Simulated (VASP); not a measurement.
A run of VASP 6.6.1 is set up as follows.

File POSCAR:

```
FeBiO3
1.0
    2.8010974344      1.6172143578      4.6669587868
   -2.8010974344      1.6172143578      4.6669587868
    0.0000000000     -3.2344287155      4.6669587868
Fe Bi O
2 2 6
Direct
    0.2253309175      0.2253309175      0.2253309175
    0.7253309175      0.7253309175      0.7253309175
    0.0026911037      0.0026911037      0.0026911037
    0.5026911037      0.5026911037      0.5026911037
    0.3900091210      0.5322499726      0.9338188853
    0.9338188853      0.3900091210      0.5322499726
    0.5322499726      0.9338188853      0.3900091210
    0.4338188853      0.0322499726      0.8900091210
    0.0322499726      0.8900091210      0.4338188853
    0.8900091210      0.4338188853      0.0322499726
```

INCAR.step1

```
SYSTEM = FeBiO3
  ALGO = Normal
  EDIFF = 1E-5
  ENCUT = 660
  GGA = PE
  GGA_COMPAT = .FALSE.
  ISMEAR = 0
  LASPH = .TRUE.
  LCHARG = .FALSE.
  LREAL = .FALSE.
  LWAVE = .TRUE.
  NBANDS = 52
  NELM = 120
  PREC = Accurate
  SIGMA = 0.05
```

File INCAR.step2:

```
SYSTEM = FeBiO3
  ALGO = Normal
  EDIFF = 1E-6
  ENCUT = 660
  GGA_COMPAT = .FALSE.
  ISIF = 2
  ISMEAR = 0
  ISTART = 1
  LASPH = .TRUE.
  LCHARG = .TRUE.
  LELF = .TRUE.
  LMIXTAU = .TRUE.
  LREAL = .FALSE.
  LVHAR = .TRUE.
  LWAVE = .FALSE.
  METAGGA = R2SCAN
  NBANDS = 52
  NELM = 120
  PREC = Accurate
  SIGMA = 0.05
```

File KPOINTS:

```
k-points
0
G
  6 6 6
  0 0 0
```

Potentials or basis: VASP PAW PBE potentials, release 64 (Fe, Bi_d, O).

Command:

```bash
$ cat potpaw_PBE.64/Fe/POTCAR potpaw_PBE.64/Bi_d/POTCAR potpaw_PBE.64/O/POTCAR > POTCAR
$ cp INCAR.step1 INCAR
$ mpirun -np 1 vasp_std > vasp.out
$ cp INCAR.step2 INCAR
$ mpirun -np 1 vasp_std > vasp.out
```

(1) What does it give for the band gap on the k mesh?

(2) What does it give for the pressure?

## Answers

(1) zero (bands 41 and 42 overlap by 0.19 eV).

(2) -13.2 GPa.

Caveat: the cell stands under tension; the PAW data sets were made with another functional, which shifts forces and pressure a little; spin-orbit coupling is left out, which moves the levels of the heavy elements; the run has no spin polarisation; semilocal functionals often make such compounds metallic where correlation or magnetic order opens a gap, which also shifts bond lengths.

The r2SCAN single point behind this (10 atoms in its input) took 36 min (wall time) on one MPI rank of Intel Xeon 8259CL. The host was shared with other jobs, which can slow a run.
